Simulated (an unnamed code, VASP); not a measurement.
## NaI: VASP beside the unnamed code

```xyz
2
Lattice="0.0157 3.1389 3.1389 3.1389 0.0157 3.1389 3.1389 3.1389 0.0157" Properties=species:S:1:pos:R:3 pbc="T T T"
Na    0.0000    0.0000    0.0000
I     3.1467    3.1467    3.1467
```

Change from the starting cell: equal xy, yz and zx engineering shears of +0.5 %.

Alike in both runs: functional LDA; k mesh 6 × 6 × 6; non-collinear spin, spin-orbit coupling.

The unnamed code relaxed the structure, and its values are those at the end. VASP's run is a single point on that final structure, the one shown.

|  | VASP | unnamed code |
| --- | --- | --- |
| version | VASP 6.6.1 | unnamed code |
| potentials or method | VASP PAW LDA potentials, release 64 (Na_pv, I), cutoff 520 eV | all-electron LAPW |
| occupations | gaussian, width 0.01 eV | fixed |

The unnamed code gave:

* pressure (GPa): 0.0

Problem. Which values does VASP return?

Solution. Pressure (GPa): 0.1.

LDA's correlation is that of Perdew and Zunger in VASP and of Perdew and Wang (1992) in the unnamed code. The unnamed code ran all-electron here, and VASP with PAW potentials.

Time and hardware:

- unnamed code: 56 s of wall time on 1 thread of an Arm Neoverse V2, started by `dft run input.yaml --threads 1 --pin off --max-ram 3072MiB --backend cpu --events-out ev --progress --plain --runs-dir out`.

Each run was timed once on a host shared with other jobs, which can slow it. The unnamed code's time covers its whole relaxation. The unnamed code was a development build.
